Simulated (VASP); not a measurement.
# NaAuF3 (Pm-3m) in VASP: a series of runs

The runs below take NaAuF3 through relaxation of cell and atoms, single point, with LDA.

Everything below comes from runs of VASP 6.6.1. Logs are shortened: lines on timing, memory, paths and dates and some standing lists are left out, and cuts for length are marked.

### Step 1. The cell of the first run

Symmetry: Pm-3m, No. 221, cubic system. The conventional cell has a = 4.307 Å, b = 4.307 Å, c = 4.307 Å, α = 90.00°, β = 90.00°, γ = 90.00°. Within 4.0 Å of Na (site symmetry m-3m) lie 12 F at 3.05 Å and 8 Au at 3.73 Å. Within 2.8 Å of Au (site symmetry m-3m) lie 6 F at 2.15 Å. Within 2.8 Å of F (site symmetry 4/mmm) lie 2 Au at 2.15 Å.

### Step 2. Relaxation of cell and atoms, LDA

Contents of INCAR:

```
PREC = Accurate
ENCUT = 600
EDIFF = 1E-7
ISMEAR = -1
SIGMA = 0.05
LREAL = F
LASPH = T
NELM = 120
ALGO = Normal
ISIF = 3
LWAVE = F
LCHARG = F
GGA = CA
IBRION = 2
NSW = 80
EDIFFG = -0.01
GGA_COMPAT = F
NELMIN = 4
```

Contents of KPOINTS:

```
Automatic mesh
0
Gamma
  4 4 4
```

Contents of POSCAR:

```
NaAuF3
1.0
    4.3067507358      0.0000000000      0.0000000000
    0.0000000000      4.3067507358      0.0000000000
    0.0000000000      0.0000000000      4.3067507358
Na Au F
1 1 3
Direct
    0.0000000000      0.0000000000      0.0000000000
    0.5000000000      0.5000000000      0.5000000000
    0.5000000000      0.5000000000      0.0000000000
    0.0000000000      0.5000000000      0.5000000000
    0.5000000000      0.0000000000      0.5000000000
```

Potentials or basis: VASP PAW LDA potentials, release 64 (Na_pv, Au, F).

Run with:

```sh
$ cat potpaw_LDA.64/Na_pv/POTCAR potpaw_LDA.64/Au/POTCAR potpaw_LDA.64/F/POTCAR > POTCAR
$ mpirun -np 1 vasp_std > vasp.out
```

OUTCAR:

```text
PREC = Accurate
   ENCUT = 600
   EDIFF = 1E-7
   ISMEAR = -1
   LREAL = F
   LASPH = T
   NELM = 120
   ISIF = 3
   GGA = CA
   IBRION = 2
   NSW = 80
   EDIFFG = -0.01
   NELMIN = 4

 ion  position               nearest neighbor table
   1  0.000  0.000  0.000-
   2  0.500  0.500  0.500-   3 2.15   4 2.15   5 2.15   3 2.15   5 2.15   4 2.15
   3  0.500  0.500  0.000-   2 2.15   2 2.15
   4  0.000  0.500  0.500-   2 2.15   2 2.15
   5  0.500  0.000  0.500-   2 2.15   2 2.15

  LATTYP: Found a simple cubic cell.
 ALAT       =     4.3067507358

  Lattice vectors:

 A1 = (   4.3067507358,   0.0000000000,   0.0000000000)
 A2 = (   0.0000000000,   4.3067507358,   0.0000000000)
 A3 = (   0.0000000000,   0.0000000000,   4.3067507358)

Analysis of symmetry for initial positions (statically):
=====================================================================
 Subroutine PRICEL returns:
 Original cell was already a primitive cell.

 Routine SETGRP: Setting up the symmetry group for a
 simple cubic supercell.

 Subroutine GETGRP returns: Found 48 space group operations
 (whereof 48 operations were pure point group operations)
 out of a pool of 48 trial point group operations.

The static configuration has the point symmetry O_h .

Analysis of symmetry for dynamics (positions and initial velocities):
=====================================================================
 Subroutine PRICEL returns:
 Original cell was already a primitive cell.

 Routine SETGRP: Setting up the symmetry group for a
 simple cubic supercell.

 Subroutine GETGRP returns: Found 48 space group operations
 (whereof 48 operations were pure point group operations)
 out of a pool of 48 trial point group operations.

The dynamic configuration has the point symmetry O_h .

 Subroutine INISYM returns: Found 48 space group operations
 (whereof 48 operations are pure point group operations),
 and found     1 'primitive' translations

----------------------------------------------------------------------------------------

                                     Primitive cell

  volume of cell :      79.8821

  direct lattice vectors                    reciprocal lattice vectors
     4.306750736  0.000000000  0.000000000     0.232193610  0.000000000  0.000000000
     0.000000000  4.306750736  0.000000000     0.000000000  0.232193610  0.000000000
     0.000000000  0.000000000  4.306750736     0.000000000  0.000000000  0.232193610

  length of vectors
     4.306750736  4.306750736  4.306750736     0.232193610  0.232193610  0.232193610

  position of ions in fractional coordinates (direct lattice)
     0.000000000  0.000000000  0.000000000
     0.500000000  0.500000000  0.500000000
     0.500000000  0.500000000  0.000000000
     0.000000000  0.500000000  0.500000000
     0.500000000  0.000000000  0.500000000

  ion indices of the primitive-cell ions
   primitive index   ion index
                 1           1
                 2           2
                 3           3
                 4           4
                 5           5

----------------------------------------------------------------------------------------

 KPOINTS: Automatic mesh

Automatic generation of k-mesh.
 Grid dimensions read from file:
 generate k-points for:    4    4    4

 Generating k-lattice:

  Cartesian coordinates                     Fractional coordinates (reciprocal lattice)
     0.058048402  0.000000000  0.000000000     0.250000000  0.000000000  0.000000000
     0.000000000  0.058048402  0.000000000     0.000000000  0.250000000  0.000000000
     0.000000000  0.000000000  0.058048402     0.000000000  0.000000000  0.250000000

  Length of vectors
     0.058048402  0.058048402  0.058048402

  Shift w.r.t. Gamma in fractional coordinates (k-lattice)
     0.000000000  0.000000000  0.000000000

 Subroutine IBZKPT returns following result:
 ===========================================

 Found     10 irreducible k-points:

 Following reciprocal coordinates:
            Coordinates               Weight
  0.000000  0.000000  0.000000      1.000000
  0.250000  0.000000  0.000000      6.000000
  0.500000  0.000000  0.000000      3.000000
  0.250000  0.250000  0.000000     12.000000
  0.500000  0.250000  0.000000     12.000000
  0.500000  0.500000  0.000000      3.000000
  0.250000  0.250000  0.250000      8.000000
  0.500000  0.250000  0.250000     12.000000
  0.500000  0.500000  0.250000      6.000000
  0.500000  0.500000  0.500000      1.000000
   k-points           NKPTS =     10   k-points in BZ     NKDIM =     10   number of bands    NBANDS=     23
   number of dos      NEDOS =    301   number of ions     NIONS =      5
   total plane-waves  NPLWV =  46656
   dimension x,y,z NGX =    36 NGY =   36 NGZ =   36
   dimension x,y,z NGXF=    72 NGYF=   72 NGZF=   72
   ions per type =               1   1   3
   NGX,Y,Z   is equivalent  to a cutoff of  13.90, 13.90, 13.90 a.u.
   NGXF,Y,Z  is equivalent  to a cutoff of  27.79, 27.79, 27.79 a.u.
 SYSTEM =  unknown system
   PREC   = accura    normal or accurate (medium, high low for compatibility)
   ISTART =      0    job   : 0-new  1-cont  2-samecut
   ICHARG =      2    charge: 1-file 2-atom 10-const
   ISPIN  =      1    spin polarized calculation?
   LNONCOLLINEAR =      F non collinear calculations
   LSORBIT =      F    spin-orbit coupling
   LASPH  =      T    aspherical Exc in radial PAW
   ENCUT  =  600.0 eV  44.10 Ry    6.64 a.u.   8.60  8.60  8.60*2*pi/ulx,y,z
   NELM   =    120;   NELMIN=  4; NELMDL= -5     # of ELM steps
   EDIFF  = 0.1E-06   stopping-criterion for ELM
   LREAL  =      F    real-space projection
   EDIFFG = -.1E-01   stopping-criterion for IOM
   NSW    =     80    number of steps for IOM
   IBRION =      2    ionic relax: 0-MD 1-quasi-New 2-CG
   NFREE  =      1    steps in history (QN), initial steepest desc. (CG)
   ISIF   =      3    stress and relaxation
   ISYM   =      2    0-nonsym 1-usesym 2-fastsym
   POTIM  = 0.5000    time-step for ionic-motion
   TEBEG  =    0.0;   TEEND  =   0.0 temperature during run
   PSTRESS=    0.0 pullay stress
   NELECT =      39.0000    total number of electrons
   NUPDOWN=      -1.0000    fix difference up-down
   EMIN   =  10.00;   EMAX   =-10.00  energy-range for DOS
   EFERMI =   0.00;   METHOD = LEGACY
   ISMEAR =    -1;   SIGMA  =   0.05  broadening in eV -4-tet -1-fermi 0-gaus
   EFERMI_NEDOS =   21; number of points for ismear=-14 and -15
   IALGO  =     38    algorithm
   IMIX   =      4    mixing-type and parameters
     AMIX     =   0.40;   BMIX     =  1.00
     AMIX_MAG =   1.60;   BMIX_MAG =  1.00
  volume/ion in A,a.u.               =      15.98       107.81
  Fermi-wavevector in a.u.,A,eV,Ry     =   1.289080  2.436008 22.609181  1.661728
  Thomas-Fermi vector in A             =   2.420995
   LORBIT       =      0    0 simple, 1 ext, 2 COOP (PROOUT), +10 PAW based schemes
   GGA     = CA    functional components
   LHFCALC =     F    Hartree Fock is set to
   AEXX    =    0.0000 exact exchange contribution
   IVDW    =     0    specifies the selected vdW correction
   LEPSILON=     F    determine dielectric tensor
   LRPA    =     F    only Hartree local field effects (RPA)
 conjugate gradient relaxation of ions
 non-spin polarized calculation
  energy-cutoff  :      600.00
  volume of cell :       79.88
 maximum number of plane-waves:      2680
 NGX is ok and might be reduce to    36

--------------------------------------- Ionic step        1  -------------------------------------------

 number of electron      38.9999990 magnetization

 Free energy of the ion-electron system (eV)
  ---------------------------------------------------
  ext. energy  EPLUGINS =         0.00000000
  ---------------------------------------------------
  free energy    TOTEN  =       -19.74302085 eV

  energy without entropy =      -19.73073085  energy(sigma->0) =      -19.73687585

------------------------ aborting loop because EDIFF is reached ----------------------------------------

  FORCE on cell =-STRESS in cart. coord.  units (eV):
  Direction    XX          YY          ZZ          XY          YZ          ZX
  --------------------------------------------------------------------------------------
  -------------------------------------------------------------------------------------
  Total        0.1865913      0.1865913      0.1865913     -0.0000000      0.0000000     -0.0000000
  in kB        3.7424222      3.7424222      3.7424222     -0.0000000      0.0000000     -0.0000000
  external PRESSURE =       3.7424222 kB  Pullay stress =       0.0000000 kB

 VOLUME and BASIS-vectors are now :
 -----------------------------------------------------------------------------
  energy-cutoff  :      600.00
  volume of cell :       79.88
      direct lattice vectors                 reciprocal lattice vectors
     4.306750736  0.000000000  0.000000000     0.232193610  0.000000000  0.000000000
     0.000000000  4.306750736  0.000000000     0.000000000  0.232193610  0.000000000
     0.000000000  0.000000000  4.306750736     0.000000000  0.000000000  0.232193610

 POSITION                                       TOTAL-FORCE (eV/Angst)
 -----------------------------------------------------------------------------------
      0.00000      0.00000      0.00000         0.000000      0.000000      0.000000
      2.15338      2.15338      2.15338         0.000000      0.000000      0.000000
      2.15338      2.15338      0.00000         0.000000      0.000000      0.000000
      0.00000      2.15338      2.15338         0.000000      0.000000      0.000000
      2.15338      0.00000      2.15338         0.000000      0.000000      0.000000
 -----------------------------------------------------------------------------------
    total drift:                                0.000000      0.000000      0.000000

  FREE ENERGIE OF THE ION-ELECTRON SYSTEM (eV)
  ---------------------------------------------------
  free  energy   TOTEN  =       -19.7430208471 eV

  energy  without entropy=      -19.7307308491  energy(sigma->0) =      -19.73687585

--------------------------------------- Ionic step        2  -------------------------------------------

 number of electron      38.9999984 magnetization

 Free energy of the ion-electron system (eV)
  ---------------------------------------------------
  ext. energy  EPLUGINS =         0.00000000
  ---------------------------------------------------
  free energy    TOTEN  =       -19.74344195 eV

  energy without entropy =      -19.73114525  energy(sigma->0) =      -19.73729360

 E-fermi :   1.6951     XC(G=0):  -9.4273

 val. band max:        1.4923941047   @ k =   0.5000   0.5000   0.2500
 cond. band min:       1.7525383866   @ k =   0.5000   0.2500   0.0000
 fundamental gap:      0.2601442819
 Fermi energy:         1.6950951722

 k-point     1 :       0.0000    0.0000    0.0000
  band No.  band energies     occupation
      1     -22.5389      2.00000
      2     -22.5389      2.00000
      3     -22.5389      2.00000
      4     -21.5731      2.00000
      5     -21.2052      2.00000
      6     -21.2052      2.00000
[... 15 lines left out ...]
     22       6.6109      0.00000
     23      10.3275      0.00000

 k-point     2 :       0.2500    0.0000    0.0000
  band No.  band energies     occupation
      1     -22.5461      2.00000
      2     -22.5387      2.00000
      3     -22.5387      2.00000
      4     -21.5045      2.00000
      5     -21.2036      2.00000
      6     -21.1944      2.00000
[... 15 lines left out ...]
     22       6.6269      0.00000
     23       8.8542      0.00000
[... 180 lines left out ...]
     22       7.1774      0.00000
     23       7.6855      0.00000

 k-point    10 :       0.5000    0.5000    0.5000
  band No.  band energies     occupation
      1     -22.5418      2.00000
      2     -22.5418      2.00000
      3     -22.5418      2.00000
      4     -21.1728      2.00000
      5     -21.1728      2.00000
      6     -21.1728      2.00000
[... 15 lines left out ...]
     22       8.2378      0.00000
     23       8.8019      0.00000

------------------------ aborting loop because EDIFF is reached ----------------------------------------

  FORCE on cell =-STRESS in cart. coord.  units (eV):
  Direction    XX          YY          ZZ          XY          YZ          ZX
  --------------------------------------------------------------------------------------
  -------------------------------------------------------------------------------------
  Total       -0.0322889     -0.0322889     -0.0322889     -0.0000000     -0.0000000      0.0000000
  in kB       -0.6441256     -0.6441256     -0.6441256     -0.0000000     -0.0000000      0.0000000
  external PRESSURE =      -0.6441256 kB  Pullay stress =       0.0000000 kB

 VOLUME and BASIS-vectors are now :
 -----------------------------------------------------------------------------
  energy-cutoff  :      600.00
  volume of cell :       80.31
      direct lattice vectors                 reciprocal lattice vectors
     4.314504317 -0.000000000 -0.000000000     0.231776335  0.000000000 -0.000000000
    -0.000000000  4.314504317 -0.000000000     0.000000000  0.231776335 -0.000000000
     0.000000000  0.000000000  4.314504317     0.000000000  0.000000000  0.231776335

 POSITION                                       TOTAL-FORCE (eV/Angst)
 -----------------------------------------------------------------------------------
      0.00000      0.00000      0.00000         0.000000     -0.000000      0.000000
      2.15725      2.15725      2.15725         0.000000      0.000000      0.000000
      2.15725      2.15725     -0.00000         0.000000     -0.000000      0.000000
     -0.00000      2.15725      2.15725        -0.000000      0.000000      0.000000
      2.15725     -0.00000      2.15725         0.000000      0.000000      0.000000
 -----------------------------------------------------------------------------------
    total drift:                                0.000000      0.000000      0.000000

  FREE ENERGIE OF THE ION-ELECTRON SYSTEM (eV)
  ---------------------------------------------------
  free  energy   TOTEN  =       -19.7434419480 eV

  energy  without entropy=      -19.7311452492  energy(sigma->0) =      -19.73729360

 reached required accuracy - stopping structural energy minimisation
```

Run time: 39 s. Hardware: 1 thread of Intel Xeon (Emerald Rapids), shared host; peak memory 0.2 GiB.

Results:

```
Free energy                           : -19.7434 eV
Relaxed volume                        : 16.06 Å³/atom
Relaxed cell                          : a = 4.315 Å, b = 4.315 Å, c = 4.315 Å, α = 90.00°, β = 90.00°, γ = 90.00°
Space group after relaxing (to 0.1 Å) : Pm-3m (No. 221)
Energy gained by relaxing             : 0.1 meV/atom
Ionic steps                           : 2
Pressure after relaxing               : -0.1 GPa
Band gap on the k mesh                : zero (an odd number of electrons rules out a gap without spin polarisation)
```

Step by step:
| step | energy change (eV) | largest force (eV/Å) | pressure (GPa) | volume (Å³) |
| --- | --- | --- | --- | --- |
| 1 | 0.0000 | 0.0000 | 0.37 | 79.88 |
| 2 | -0.0004 | 0.0000 | -0.06 | 80.31 |

Final structure:
```xyz
5
Lattice="4.3145 0.0000 0.0000 0.0000 4.3145 0.0000 0.0000 0.0000 4.3145" Properties=species:S:1:pos:R:3 pbc="T T T"
Na    0.0000    0.0000    0.0000
Au    2.1573    2.1573    2.1573
F     2.1573    2.1573    0.0000
F     0.0000    2.1573    2.1573
F     2.1573    0.0000    2.1573
```

Levels at points of the mesh, in eV from the Fermi level:
```
           k point  band 16  band 17  band 18  band 19  band 20  band 21  band 22  band 23
(0.00, 0.00, 0.00)    -3.30    -3.30    -3.30    -2.47    -2.47     0.08     4.92     8.63
(0.50, 0.00, 0.00)    -3.29    -2.46    -2.14    -2.14    -1.09     3.29     3.58     7.43
(0.50, 0.50, 0.00)    -2.14    -2.14    -1.86    -1.70     1.04     5.14     5.15     5.54
(0.50, 0.50, 0.50)    -1.69    -1.69    -1.69     1.04     1.04     5.11     6.54     7.11
```

Caveat: the k points lie up to 0.36 Å⁻¹ apart in the final cell, too coarse for converged energies and pressures of a metal; spin-orbit coupling is left out, which moves the levels of the heavy elements; an odd number of electrons without spin polarisation forces a metal; a magnetic or distorted state may lie lower.

### Step 3. Single point, LDA

This run uses another cell than the first one, of 16.02 Å³/atom.

Contents of INCAR:

```
SYSTEM = NaAuF3
PREC     = Accurate       ! precision mode
ENCUT    = 600            ! plane-wave cutoff, eV
EDIFF    = 1E-6           ! SCF threshold, eV
ISMEAR   = -1             ! smearing method
SIGMA    = 0.05           ! smearing width, eV
LREAL    = .False.        ! projectors in reciprocal space
LASPH    = .True.         ! aspherical terms in the spheres
NELM     = 120            ! most SCF steps
ALGO     = Normal         ! electronic algorithm
ISIF     = 2              ! what is computed and relaxed
LWAVE    = .False.        ! write WAVECAR
LCHARG   = .False.        ! write CHGCAR
NBANDS   = 28             ! bands
GGA_COMPAT= .False.
```

Contents of KPOINTS:

```
Automatic mesh
0
Gamma
  4 4 4
  0 0 0
```

Changes to POSCAR since step 2:

```diff
@@ -2,5 +2,5 @@
 1.0
-    4.3067507358      0.0000000000      0.0000000000
-    0.0000000000      4.3067507358      0.0000000000
-    0.0000000000      0.0000000000      4.3067507358
+    4.3105129497      0.0000000000      0.0000000000
+    0.0000000000      4.3105129497      0.0000000000
+    0.0000000000      0.0000000000      4.3105129497
 Na Au F
```

Potentials or basis: VASP PAW LDA potentials, release 64 (Na_pv, Au, F).

Run with:

```sh
$ cat potpaw_LDA.64/Na_pv/POTCAR potpaw_LDA.64/Au/POTCAR potpaw_LDA.64/F/POTCAR > POTCAR
$ mpirun -np 1 vasp_std > vasp.out
```

It took 13 s on 1 thread of Intel Xeon 8481C, shared host; peak memory 0.19 GiB.

The run converged. Its results:

| Quantity | Value |
| --- | --- |
| Free energy | -19.7437 eV |
| Pressure | 0.2 GPa |
| Band gap on the k mesh | zero (an odd number of electrons rules out a gap without spin polarisation) |

Levels at points of the mesh, in eV from the Fermi level:
```tsv
k point	band 17	band 18	band 19	band 20	band 21	band 22
(0.00, 0.00, 0.00)	-3.32	-3.32	-2.48	-2.48	0.07	4.92
(0.50, 0.00, 0.00)	-2.47	-2.15	-2.15	-1.09	3.29	3.57
(0.50, 0.50, 0.00)	-2.15	-1.87	-1.71	1.04	5.13	5.16
(0.50, 0.50, 0.50)	-1.70	-1.70	1.04	1.04	5.11	6.56
```

Caveat: the k points lie up to 0.36 Å⁻¹ apart, too coarse for converged energies and pressures of a metal; spin-orbit coupling is left out, which moves the levels of the heavy elements; an odd number of electrons without spin polarisation forces a metal; a magnetic or distorted state may lie lower.

The gap in the log of VASP goes by the Fermi energy; the results here count the filled bands.